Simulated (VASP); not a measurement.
**ZrB2: electric field gradients with LDA**

ZrB2:

```
CELL_PARAMETERS angstrom
3.16500 0.00000 0.00000
-1.58250 2.74097 0.00000
0.00000 0.00000 3.48480
ATOMIC_POSITIONS crystal
Zr 0.00000 0.00000 0.00000
B 0.33333 0.66667 0.50000
B 0.66667 0.33333 0.50000
```

This cell differs from its parent crystal: zz strain of -1 %.

```
Program                : VASP 6.6.1
Task                   : electric field gradients
Functional             : LDA
Potentials or basis    : VASP PAW LDA potentials, release 64 (Zr_sv, B)
Cutoff                 : 420 eV
k mesh                 : 13 × 13 × 10
Occupations            : fermi-dirac, width 0.03 eV
Spin                   : no spin polarisation
Dipole correction      : no
Further INCAR settings : ALGO = Normal; EDIFF = 1e-08; NBANDS = 16
```

```yaml
Pressure: -4.5 GPa
Band_gap_on_the_k_mesh: zero (bands 9 and 10 overlap by 0.96 eV)
Largest_electric_field_gradient_by_atom: Zr +43.4; B +1.2 V/Å²
```

Stress tensor (GPa, compression positive):
```
-6.00  0.00  0.00
 0.00 -6.00  0.00
 0.00  0.00 -1.45
```

Levels at points of the mesh, in eV from the Fermi level:
```csv
k point,band 7,band 8,band 9,band 10,band 11,band 12
"(0.00, 0.00, 0.00)",-2.87,-2.72,-2.31,3.32,3.32,4.20
"(0.00, 0.00, 0.50)",-1.14,-1.14,0.08,0.08,0.64,0.64
```

Electric field gradients, principal values (V/Å²):
```csv
atom,least,middle,greatest (by size)
1 Zr,-21.694,-21.694,43.389
2 B,-0.601,-0.601,1.202
3 B,-0.601,-0.601,1.202
```

Wall time 24 s on 1 thread of Intel Xeon 8481C, on a shared host, peak memory 0.16 GiB.

Caveat: the cell differs from its parent crystal (zz strain of -1 %); the cell stands under tension; without QUAD_EFG the Cq values of the log hold for a quadrupole moment of 1 mb, not for the nuclei.
